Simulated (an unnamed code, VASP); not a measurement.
InGaP2 in VASP and in the unnamed code

```
Ga P In
1.0
     3.92259    0.00000    0.00000
     0.00000    3.92259    0.00000
     0.00000    0.00000    5.59598
Ga P In
1 2 1
Direct
  0.00000 0.00000 0.00000
  0.00000 0.50000 0.22865
  0.50000 0.00000 0.77135
  0.50000 0.50000 0.50000
```

Alike in both runs: task single point; functional r2SCAN; k mesh 6 × 6 × 4; no spin polarisation.

```csv
,VASP,unnamed code
version,VASP 6.6.1,unnamed code
potentials or method,"VASP PAW PBE potentials, release 64 (Ga_d, P, In_d)","plane waves, PAW"
plane-wave cutoff (eV),550,500
occupations,"gaussian, width 0.01 eV",fixed
valence electrons in the cell,36,36
```

|  | VASP | unnamed code | unnamed code less VASP |
| --- | --- | --- | --- |
| gap on the k mesh at the Fermi level (eV) | 1.67 | 1.67 | +0.003 |
| pressure (GPa) | 5.4 | 5.5 | +0.11 |
| rms of the force components (eV/Å) | 0.024 | 0.030 | +0.0057 |

VASP's potentials were made for PBE, not for r2SCAN.

Cost of the runs:

|  | VASP | unnamed code |
| --- | --- | --- |
| wall time | not given | 8.7 s |
| run on | 1 core | 2 threads |
| processor | Intel Xeon 6975P-C (Granite Rapids) | Arm Neoverse V1 |
| launch command | `mpirun -np 1 vasp_std > vasp.out` | `dft run input.yaml --threads 2 --pin off --max-ram 2764MiB --backend cpu --events-out ev --progress --plain --runs-dir out` |

Each run was timed once on a shared host, so it is rough. A run may also have computed things that aren't shown. The unnamed code was a development build.
